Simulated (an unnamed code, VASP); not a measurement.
# Sn: VASP beside the unnamed code

INCAR

```
SYSTEM = Sn
  PREC = Accurate
  ENCUT = 520
  EDIFF = 1E-7
  ISMEAR = 0
  SIGMA = 0.15
  LREAL = .False.
  LASPH = .True.
  NELM = 100
  ALGO = Fast
  ISIF = 2
  LWAVE = .False.
  LCHARG = .True.
  GGA = PS
  LELF = .True.
  LVHAR = .True.
  NBANDS = 21
```

The input KPOINTS:

```
regular mesh
0
Gamma
  16 16 16
  0 0 0
```

Contents of POSCAR:

```
Sn
1.0
   -2.8960383485      2.8960383485      1.5993019889
    2.8960383485     -2.8960383485      1.5993019889
    2.8960383485      2.8960383485     -1.5993019889
Sn
2
Direct
    0.7500000000      0.2500000000      0.5000000000
    0.0000000000      0.0000000000      0.0000000000
```

Input for the unnamed code:

```yaml
crystal:
  lattice:
    - [-2.8960383485, 2.8960383485, 1.5993019889]
    - [2.8960383485, -2.8960383485, 1.5993019889]
    - [2.8960383485, 2.8960383485, -1.5993019889]
  atoms:
    - { symbol: Sn, position: [0.75, 0.25, 0.5] }
    - { symbol: Sn, position: [0.0, 0.0, 0.0] }
basis:
  ecutwfc: 420
kpoints:
  mp_grid: { grid: [16, 16, 16] }
hamiltonian:
  xc: pbesol
scf:
  occupations: { method: gaussian, width: 0.15 }
output:
  forces: true
  stress: true
  eigenvalues: true
```

Change from the starting cell: strain -0.0150 x Voigt [1, 1, 0, 0, 0, 0], atoms carried along.

Alike in both runs: task single point; functional PBEsol; k mesh 16 × 16 × 16; occupations gaussian, width 0.15 eV; no spin polarisation.

```csv
,VASP,unnamed code
version,VASP 6.6.1,unnamed code
potentials or method,"VASP PAW PBE potentials, release 64 (Sn_d)","scalar-relativistic, plane waves, PAW"
plane-wave cutoff (eV),520,420
valence electrons in the cell,28,28
```

```tsv
	VASP	unnamed code	unnamed code less VASP
gap on the k mesh at the Fermi level (eV)	none	none	-
pressure (GPa)	0.1	0.2	+0.06
traceless stress, the component that is largest in VASP (GPa)	-1.09	-1.10	-0.005
```

VASP's potentials were made for PBE, not for PBEsol. A gap of «none» marks a metal or a gap that the smearing closes.

Run times:

- unnamed code: 13 s of wall time on 1 thread of an Intel Xeon Platinum 8488C (Sapphire Rapids), started by `dft run input.yaml --threads 1 --pin off --max-ram 2560MiB --backend cpu --events-out ev --progress --plain --runs-dir out`.

Each time is that of a single run on a host shared with other jobs, which can slow it. A run may also have computed things that aren't shown. The unnamed code was a development build. These times show the scale of the cost.
